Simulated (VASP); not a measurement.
Crystal: Al3BP4.

```
CELL_PARAMETERS angstrom
5.17507 0.00000 0.00000
0.00000 5.17507 0.00000
0.00000 0.00000 5.17507
ATOMIC_POSITIONS crystal
Al 0.50000 0.00000 0.00000
Al 0.00000 0.50000 0.00000
Al 0.00000 0.00000 0.50000
B 0.00000 0.00000 0.00000
P 0.00000 0.50000 0.50000
P 0.50000 0.00000 0.50000
P 0.50000 0.50000 0.00000
P 0.50000 0.50000 0.50000
```

The cell was generated, and may not be a known phase.

```yaml
Program: VASP 6.6.1
Task: relaxation of cell and atoms
Functional: PBE
Potentials_or_basis: VASP PAW PBE potentials, release 64 (Al, B, P)
Cutoff: 500 eV
k_mesh: 3 × 3 × 3
Occupations: gaussian, width 0.2 eV
Spin: no spin polarisation
```

At the start: pressure -11.1 GPa; volume 17.32 Å³/atom.

Q: Where does the relaxation end?

A: Over 3 steps the energy falls by 87.2 meV/atom and the volume is 15.09 Å³/atom (-12.9 %); space group Pm-3m (No. 221, to 0.1 Å) before and after.

The path:
```
step  energy change (eV)  largest force (eV/Å)  pressure (GPa)  volume (Å³)
   1              0.0000                0.0000          -11.09       138.60
   2             -0.6273                0.0000            4.81       115.91
   3             -0.6974                0.0000            0.04       120.71
```

Final structure:
```cif
data_structure
_symmetry_space_group_name_H-M 'P 1'
_symmetry_Int_Tables_number 1
_cell_length_a 4.9421
_cell_length_b 4.9421
_cell_length_c 4.9421
_cell_angle_alpha 90.000
_cell_angle_beta 90.000
_cell_angle_gamma 90.000
_cell_volume 120.71
loop_
_atom_site_label
_atom_site_type_symbol
_atom_site_fract_x
_atom_site_fract_y
_atom_site_fract_z
_atom_site_occupancy
Al1 Al 0.50000 0.00000 0.00000 1
Al2 Al 0.00000 0.50000 0.00000 1
Al3 Al 0.00000 0.00000 0.50000 1
B1 B 0.00000 0.00000 0.00000 1
P1 P 0.00000 0.50000 0.50000 1
P2 P 0.50000 0.00000 0.50000 1
P3 P 0.50000 0.50000 0.00000 1
P4 P 0.50000 0.50000 0.50000 1
```

Caveat: the k points lie up to 0.42 Å⁻¹ apart in the final cell, too coarse for converged energies and pressures of a metal.

Time and hardware: the PBE cell relaxation behind this (8 atoms in its input) took 44 s of wall time on one MPI rank of Intel Xeon 8481C. The command was `mpirun -np 1 vasp_std > vasp.out`. The host was shared with other jobs.
